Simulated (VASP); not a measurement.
# HfNiP2 (P6/mmm) in VASP: single point with PBE

Aim: the single point of HfNiP2 with PBE.

Everything below comes from runs of VASP 6.6.1. Logs are shortened: lines on timing, memory, paths and dates and some standing lists are left out, and cuts for length are marked.

### Step 1. The cell of the first run

The structure is hexagonal, space group P6/mmm (No. 191). Conventional cell: a = 3.851 Å, b = 3.851 Å, c = 6.329 Å, α = 90.00°, β = 90.00°, γ = 120.00°. Hf (site symmetry 6/mmm) has 2 P at 1.75 Å within 2.3 Å. Within 1.9 Å of Ni (site symmetry 6/mmm) lie 2 P at 1.41 Å. Within 1.9 Å of P (site symmetry 6mm) lie 1 Ni at 1.41 Å and 1 Hf at 1.75 Å.

The cell was generated, and may not be a known phase.

### Step 2. Single point, PBE, collinear spin, ferromagnetic start

Input file INCAR:

```
ALGO = Normal
EDIFF = 1E-6
ENCUT = 520
GGA = PE
ISIF = 2
ISMEAR = 0
ISPIN = 2
LASPH = T
LCHARG = T
LELF = T
LMAXMIX = 4
LORBIT = 11
LREAL = F
LVHAR = T
LWAVE = F
MAGMOM = 0 2 0 0
NBANDS = 27
NELM = 150
PREC = Accurate
SIGMA = 0.1
```

Input file KPOINTS:

```
k-points
0
Gamma
  6 6 4
```

Input file POSCAR:

```
HfNiP2
1.0
    3.8511002900      0.0000000000      0.0000000000
   -1.9255501500      3.3351506800      0.0000000000
    0.0000000000      0.0000000000      6.3287119400
Hf Ni P
1 1 2
Direct
    0.0000000000      0.0000000000      0.0000000000
    0.0000000000      0.0000000000      0.5000000000
    0.0000000000      0.0000000000      0.7229040300
    0.0000000000      0.0000000000      0.2770959700
```

Potentials or basis: VASP PAW PBE potentials, release 64 (Hf_pv, Ni, P).

Launch:

```sh
$ cat potpaw_PBE.64/Hf_pv/POTCAR potpaw_PBE.64/Ni/POTCAR potpaw_PBE.64/P/POTCAR > POTCAR
$ mpirun -np 1 vasp_std > vasp.out
```

OUTCAR:

```text
EDIFF = 1E-6
   ENCUT = 520
   GGA = PE
   ISIF = 2
   ISMEAR = 0
   ISPIN = 2
   LASPH = T
   LORBIT = 11
   LREAL = F
   NELM = 150
   PREC = Accurate

 ion  position               nearest neighbor table
   1  0.000  0.000  0.000-   3 1.75   4 1.75   2 3.16   2 3.16
   2  0.000  0.000  0.500-   3 1.41   4 1.41   1 3.16   1 3.16
   3  0.000  0.000  0.723-   2 1.41   1 1.75   4 2.82
   4  0.000  0.000  0.277-   2 1.41   1 1.75   3 2.82

 -----------------------------------------------------------------------------
|                                                                             |
|           W    W    AA    RRRRR   N    N  II  N    N   GGGG   !!!           |
|           W    W   A  A   R    R  NN   N  II  NN   N  G    G  !!!           |
|           W    W  A    A  R    R  N N  N  II  N N  N  G       !!!           |
|           W WW W  AAAAAA  RRRRR   N  N N  II  N  N N  G  GGG   !            |
|           WW  WW  A    A  R   R   N   NN  II  N   NN  G    G                |
|           W    W  A    A  R    R  N    N  II  N    N   GGGG   !!!           |
|                                                                             |
|     The distance between some ions is very small. Please check the          |
|     nearest-neighbor list in the OUTCAR file.                               |
|     I HOPE YOU KNOW WHAT YOU ARE DOING!                                     |
|                                                                             |
 -----------------------------------------------------------------------------

  LATTYP: Found a hexagonal cell.
 ALAT       =     3.8511002900
 C/A-ratio  =     1.6433516303

  Lattice vectors:

 A1 = (   3.8511002900,   0.0000000000,   0.0000000000)
 A2 = (  -1.9255501500,   3.3351506800,   0.0000000000)
 A3 = (   0.0000000000,   0.0000000000,   6.3287119400)

Analysis of symmetry for initial positions (statically):
=====================================================================
 Subroutine PRICEL returns:
 Original cell was already a primitive cell.

 Routine SETGRP: Setting up the symmetry group for a
 hexagonal supercell.

 Subroutine GETGRP returns: Found 24 space group operations
 (whereof 24 operations were pure point group operations)
 out of a pool of 24 trial point group operations.

The static configuration has the point symmetry D_6h.

Analysis of symmetry for dynamics (positions and initial velocities):
=====================================================================
 Subroutine PRICEL returns:
 Original cell was already a primitive cell.

 Routine SETGRP: Setting up the symmetry group for a
 hexagonal supercell.

 Subroutine GETGRP returns: Found 24 space group operations
 (whereof 24 operations were pure point group operations)
 out of a pool of 24 trial point group operations.

The dynamic configuration has the point symmetry D_6h.

Analysis of structural, dynamic, and magnetic symmetry:
=====================================================================
 Subroutine PRICEL returns:
 Original cell was already a primitive cell.

 Routine SETGRP: Setting up the symmetry group for a
 hexagonal supercell.

 Subroutine GETGRP returns: Found 24 space group operations
 (whereof 24 operations were pure point group operations)
 out of a pool of 24 trial point group operations.

The overall configuration has the point symmetry D_6h.

 Subroutine INISYM returns: Found 24 space group operations
 (whereof 24 operations are pure point group operations),
 and found     1 'primitive' translations

----------------------------------------------------------------------------------------

                                     Primitive cell

  volume of cell :      81.2860

  direct lattice vectors                    reciprocal lattice vectors
     3.851100290  0.000000000  0.000000000     0.259666050  0.149918264  0.000000000
    -1.925550150  3.335150680  0.000000000     0.000000000  0.299836528  0.000000000
     0.000000000  0.000000000  6.328711940     0.000000000  0.000000000  0.158010036

  length of vectors
     3.851100290  3.851100289  6.328711940     0.299836528  0.299836528  0.158010036

  position of ions in fractional coordinates (direct lattice)
     0.000000000  0.000000000  0.000000000
     0.000000000  0.000000000  0.500000000
     0.000000000  0.000000000  0.722904030
[... 56 lines left out ...]
  0.333333  0.166667  0.500000     12.000000
  0.333333  0.333333  0.500000      2.000000
   k-points           NKPTS =     21   k-points in BZ     NKDIM =     21   number of bands    NBANDS=     27
   number of dos      NEDOS =    301   number of ions     NIONS =      4
   total plane-waves  NPLWV =  43200
   dimension x,y,z NGX =    30 NGY =   30 NGZ =   48
   dimension x,y,z NGXF=    60 NGYF=   60 NGZF=   96
   ions per type =               1   1   2
   NGX,Y,Z   is equivalent  to a cutoff of  12.95, 12.95, 12.61 a.u.
   NGXF,Y,Z  is equivalent  to a cutoff of  25.90, 25.90, 25.22 a.u.
 SYSTEM =  unknown system
   PREC   = accura    normal or accurate (medium, high low for compatibility)
   ISTART =      0    job   : 0-new  1-cont  2-samecut
   ICHARG =      2    charge: 1-file 2-atom 10-const
   ISPIN  =      2    spin polarized calculation?
   LNONCOLLINEAR =      F non collinear calculations
   LSORBIT =      F    spin-orbit coupling
   LASPH  =      T    aspherical Exc in radial PAW
   ENCUT  =  520.0 eV  38.22 Ry    6.18 a.u.   7.16  7.16 11.77*2*pi/ulx,y,z
   NELM   =    150;   NELMIN=  2; NELMDL= -5     # of ELM steps
   EDIFF  = 0.1E-05   stopping-criterion for ELM
   LREAL  =      F    real-space projection
   EDIFFG = 0.1E-04   stopping-criterion for IOM
   NSW    =      0    number of steps for IOM
   IBRION =     -1    ionic relax: 0-MD 1-quasi-New 2-CG
   NFREE  =      0    steps in history (QN), initial steepest desc. (CG)
   ISIF   =      2    stress and relaxation
   ISYM   =      2    0-nonsym 1-usesym 2-fastsym
   POTIM  = 0.5000    time-step for ionic-motion
   TEBEG  =    0.0;   TEEND  =   0.0 temperature during run
   PSTRESS=    0.0 pullay stress
   NELECT =      30.0000    total number of electrons
   NUPDOWN=      -1.0000    fix difference up-down
   EMIN   =  10.00;   EMAX   =-10.00  energy-range for DOS
   EFERMI =   0.00;   METHOD = LEGACY
   ISMEAR =     0;   SIGMA  =   0.10  broadening in eV -4-tet -1-fermi 0-gaus
   EFERMI_NEDOS =   21; number of points for ismear=-14 and -15
   IALGO  =     38    algorithm
   IMIX   =      4    mixing-type and parameters
     AMIX     =   0.40;   BMIX     =  1.00
     AMIX_MAG =   1.60;   BMIX_MAG =  1.00
  volume/ion in A,a.u.               =      20.32       137.14
  Fermi-wavevector in a.u.,A,eV,Ry     =   1.174294  2.219093 18.761965  1.378966
  Thomas-Fermi vector in A             =   2.310693
   LORBIT       =     11    0 simple, 1 ext, 2 COOP (PROOUT), +10 PAW based schemes
   GGA     = PE    functional components
   LHFCALC =     F    Hartree Fock is set to
   AEXX    =    0.0000 exact exchange contribution
   IVDW    =     0    specifies the selected vdW correction
   LEPSILON=     F    determine dielectric tensor
   LRPA    =     F    only Hartree local field effects (RPA)
 spin polarized calculation
 Gauss-broadening in eV      SIGMA  =   0.10
  energy-cutoff  :      520.00
  volume of cell :       81.29
 maximum number of plane-waves:      2208
 NGX is ok and might be reduce to    30

 number of electron      29.9999986 magnetization      -0.0004359

 number of electron      29.9999986 magnetization       0.0001488

 Free energy of the ion-electron system (eV)
  ---------------------------------------------------
  ext. energy  EPLUGINS =         0.00000000
  ---------------------------------------------------
  free energy    TOTEN  =         8.05096620 eV

  energy without entropy =        8.06954288  energy(sigma->0) =        8.06025454

 E-fermi :   4.1434     XC(G=0):  -9.5415

 val. band max:        4.0458525295   @ k =   0.1667  -0.0000   0.5000
 cond. band min:       4.1648344425   @ k =   0.3333   0.1667   0.5000
 fundamental gap:      0.1189819130
 Fermi energy:         4.1433601121

 spin component 1

 k-point     1 :       0.0000    0.0000    0.0000
  band No.  band energies     occupation
      1     -28.4439      1.00000
      2     -25.8306      1.00000
      3     -25.8306      1.00000
      4      -9.0848      1.00000
      5      -3.8966      1.00000
      6      -3.6639      1.00000
[... 619 lines left out ...]
     26      15.2987      0.00000
     27      15.2987      0.00000
 Fermi energy:         4.1433601121

 spin component 2

 k-point     1 :       0.0000    0.0000    0.0000
  band No.  band energies     occupation
      1     -28.4439      1.00000
      2     -25.8306      1.00000
      3     -25.8306      1.00000
      4      -9.0848      1.00000
      5      -3.8966      1.00000
      6      -3.6640      1.00000
[... 619 lines left out ...]
     26      15.2988      0.00000
     27      15.2988      0.00000

------------------------ aborting loop because EDIFF is reached ----------------------------------------

  FORCE on cell =-STRESS in cart. coord.  units (eV):
  Direction    XX          YY          ZZ          XY          YZ          ZX
  --------------------------------------------------------------------------------------
  -------------------------------------------------------------------------------------
  Total       -1.8585415     -1.8585415    205.4793765      0.0000000      0.0000000      0.0000000
  in kB      -36.6325559    -36.6325558   4050.0762948      0.0000001      0.0000000      0.0000000
  external PRESSURE =    1325.6037277 kB  Pullay stress =       0.0000000 kB

 VOLUME and BASIS-vectors are now :
 -----------------------------------------------------------------------------
  energy-cutoff  :      520.00
  volume of cell :       81.29
      direct lattice vectors                 reciprocal lattice vectors
     3.851100290  0.000000000  0.000000000     0.259666050  0.149918264  0.000000000
    -1.925550150  3.335150680  0.000000000     0.000000000  0.299836528  0.000000000
     0.000000000  0.000000000  6.328711940     0.000000000  0.000000000  0.158010036

 POSITION                                       TOTAL-FORCE (eV/Angst)
 -----------------------------------------------------------------------------------
      0.00000      0.00000      0.00000        -0.000000     -0.000000     -0.000000
      0.00000      0.00000      3.16436        -0.000000     -0.000000     -0.000000
      0.00000      0.00000      4.57505         0.000000      0.000000     20.448521
      0.00000      0.00000      1.75366        -0.000000     -0.000000    -20.448521
 -----------------------------------------------------------------------------------
    total drift:                                0.000000      0.000000      0.000000

  FREE ENERGIE OF THE ION-ELECTRON SYSTEM (eV)
  ---------------------------------------------------
  free  energy   TOTEN  =         8.0509661956 eV

  energy  without entropy=        8.0695428764  energy(sigma->0) =        8.06025454

 total charge

# of ion       s       p       d       tot
------------------------------------------
    1        0.462   6.592   3.185  10.240
    2        0.983   1.091   9.638  11.713
    3        1.208   1.783   0.000   2.991
    4        1.208   1.783   0.000   2.991
--------------------------------------------------
tot          3.861  11.250  12.824  27.934

 magnetization (x)

# of ion       s       p       d       tot
------------------------------------------
    1        0.000  -0.000   0.000   0.000
    2       -0.000   0.000  -0.000   0.000
    3        0.000   0.000   0.000   0.000
    4        0.000   0.000   0.000   0.000
--------------------------------------------------
tot          0.000   0.000   0.000   0.000
```

It took 3.8 min on 1 thread of Intel Xeon 8259CL, shared host; peak memory 0.28 GiB.

What came out:

- Free energy: 8.0510 eV
- Pressure: 132.6 GPa
- Largest force: 20.449 eV/Å
- Band gap on the k mesh: zero (filled and empty bands overlap)
- Net moment: 0.00 μB per cell
- Valence electrons inside the program's atomic spheres: Hf 10.24; Ni 11.71; P 2.99

Forces in eV/Å, atoms in the order of the input:
```
Hf    0.000   0.000   0.000
Ni    0.000   0.000   0.000
P     0.000   0.000  20.449
P     0.000   0.000 -20.449
```

Stress tensor (GPa, compression positive):
```
 -3.66   0.00   0.00
  0.00  -3.66   0.00
  0.00   0.00 405.01
```

Levels at points of the mesh, in eV from the Fermi level:
Spin up:
```tsv
k point	band 11	band 12	band 13	band 14	band 15	band 16	band 17	band 18	band 19	band 20
(0.00, 0.00, 0.00)	-2.91	-2.51	-2.15	-2.15	-0.82	-0.82	1.64	1.64	4.85	8.63
(0.50, 0.00, 0.00)	-3.19	-2.68	-2.45	-2.27	-1.52	-0.56	2.42	3.83	3.89	5.89
(0.00, 0.00, 0.50)	-2.91	-2.91	-2.87	-0.26	0.94	1.61	1.61	2.44	2.44	3.35
(0.50, 0.00, 0.50)	-2.94	-2.68	-1.15	-1.14	0.19	0.79	1.69	2.61	2.76	3.88
```
Spin down:
| k point | band 12 | band 13 | band 14 | band 15 | band 16 | band 17 | band 18 | band 19 |
| --- | --- | --- | --- | --- | --- | --- | --- | --- |
| (0.00, 0.00, 0.00) | -2.51 | -2.15 | -2.15 | -0.82 | -0.82 | 1.64 | 1.64 | 4.85 |
| (0.50, 0.00, 0.00) | -2.68 | -2.45 | -2.27 | -1.52 | -0.56 | 2.42 | 3.83 | 3.89 |
| (0.00, 0.00, 0.50) | -2.91 | -2.87 | -0.26 | 0.94 | 1.61 | 1.61 | 2.44 | 2.44 |
| (0.50, 0.00, 0.50) | -2.68 | -1.15 | -1.14 | 0.19 | 0.79 | 1.69 | 2.61 | 2.76 |

Caveat: atoms lie so close that the PAW spheres overlap strongly, which falsifies energies and pressures; the stress differs along the axes, from -4 to 405 GPa; the moments typed at the start vanished in this run; spin-orbit coupling is left out, which moves the levels of the heavy elements; forces of over 1 eV/Å act on the atoms, so gaps and moduli don't describe the material at rest.

The gap in the log of VASP goes by the Fermi energy; the results here count the filled bands.